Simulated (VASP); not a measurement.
A run of VASP 6.6.1 is set up as follows.

File INCAR:

```
ALGO = Normal
EDIFF = 1E-6
ENCUT = 500
GGA = PS
GGA_COMPAT = F
ISIF = 2
ISMEAR = 0
LASPH = T
LCHARG = F
LREAL = F
LWAVE = F
NBANDS = 16
NELM = 120
PREC = Accurate
SIGMA = 0.01
```

Contents of KPOINTS:

```
k-points
0
Gamma
  12 12 12
```

File POSCAR:

```
InAs
1.0
   -0.0327519013      3.0413728895      3.0413728895
    3.0413728895     -0.0327519013      3.0413728895
    3.0413728895      3.0413728895     -0.0327519013
In As
1 1
Direct
   -0.0008813323     -0.0008813323     -0.0008813323
    0.2508813323      0.2508813323      0.2508813323
```

Potentials or basis: VASP PAW PBE potentials, release 64 (In_d, As).

Launch:

```sh
$ cat potpaw_PBE.64/In_d/POTCAR potpaw_PBE.64/As/POTCAR > POTCAR
$ mpirun -np 1 vasp_std > vasp.out
```

Q: What does it give for the pressure?

A: -0.7 GPa.

Q: Estimate the largest force.

A: 0.004 eV/Å.

Q: Estimate the band gap on the k mesh.

A: 0.10 eV.

Forces in eV/Å, atoms in the order of the input:
```
In  -0.002 -0.002 -0.002
As   0.002  0.002  0.002
```

Caveat: semilocal functionals underestimate gaps, and a narrow one can read as zero; the PAW data sets were made with another functional, which shifts forces and pressure a little; spin-orbit coupling is left out, which moves the levels of the heavy elements.

Time and hardware: the PBEsol single point behind this (2 atoms in its input) took 87 s (wall time) on one MPI rank of AMD EPYC 7R43 (Zen 3). The host was shared with other jobs.
